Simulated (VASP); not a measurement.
Wanted: the native input for a VASP 6.6.1 run.

| Item | Value |
| --- | --- |
| Task | single point |
| Functional | PBEsol |
| Dispersion | D3(BJ) |
| Potentials or basis | VASP PAW PBE potentials, release 64 (Sn_d, O) |
| Cutoff | 600 eV |
| k mesh | 8 × 6 × 6 |
| Occupations | gaussian, width 0.05 eV |
| Spin | no spin polarisation |
| Dipole correction | no |
| Further INCAR settings | ALGO = Normal; EDIFF = 1e-06; NBANDS = 28 |

The structure of SnO lies in POSCAR:

```
SnO
1.0
    3.3550050000      0.0000000000      0.0000000000
    0.0000000000      5.6741040000      0.0000000000
    0.0000000000      0.0000000000      4.2219700000
Sn O
2 2
Direct
    0.0000000000      0.2319090000      0.5131440000
    0.5000000000      0.7680910000      0.0131440000
   -0.0632285300      0.8538640031      0.5947432474
    0.5000000000      0.1087500000      0.2368570000
```

This cell differs from its parent crystal: atom 3 (O) moved by (-0.300, -0.600) A along [1 1 0] and z.

One way to write it, as run:

INCAR

```
  PREC = Accurate
  ENCUT = 600
  EDIFF = 1E-6
  ISMEAR = 0
  SIGMA = 0.05
  LREAL = F
  LASPH = T
  NELM = 120
  ALGO = Normal
  ISIF = 2
  LWAVE = F
  LCHARG = F
  GGA = PS
  IVDW = 12
  NBANDS = 28
  GGA_COMPAT = F
```

KPOINTS

```
Automatic mesh
0
Gamma
  8 6 6
```

Potentials or basis: VASP PAW PBE potentials, release 64 (Sn_d, O).

Run with:

```bash
$ cat potpaw_PBE.64/Sn_d/POTCAR potpaw_PBE.64/O/POTCAR > POTCAR
$ mpirun -np 1 vasp_std > vasp.out
```

Results of the run:

The pressure is -7.7 GPa. The largest force is 2.237 eV/Å, the band gap on the k mesh is 1.06 eV (least direct gap 1.30 eV) and the dispersion energy per atom is -0.187 eV.

Caveat: the cell differs from its parent crystal (atom 3 (O) moved by (-0.300, -0.600) A along [1 1 0] and z); the stress differs along the axes, from -11 to -5 GPa; the PAW data sets were made with another functional, which shifts forces and pressure a little; spin-orbit coupling is left out, which moves the levels of the heavy elements.

It took 7.8 min on 1 thread of Oxide Virtual Turin-like Processor (shared host), peak memory 0.43 GiB.
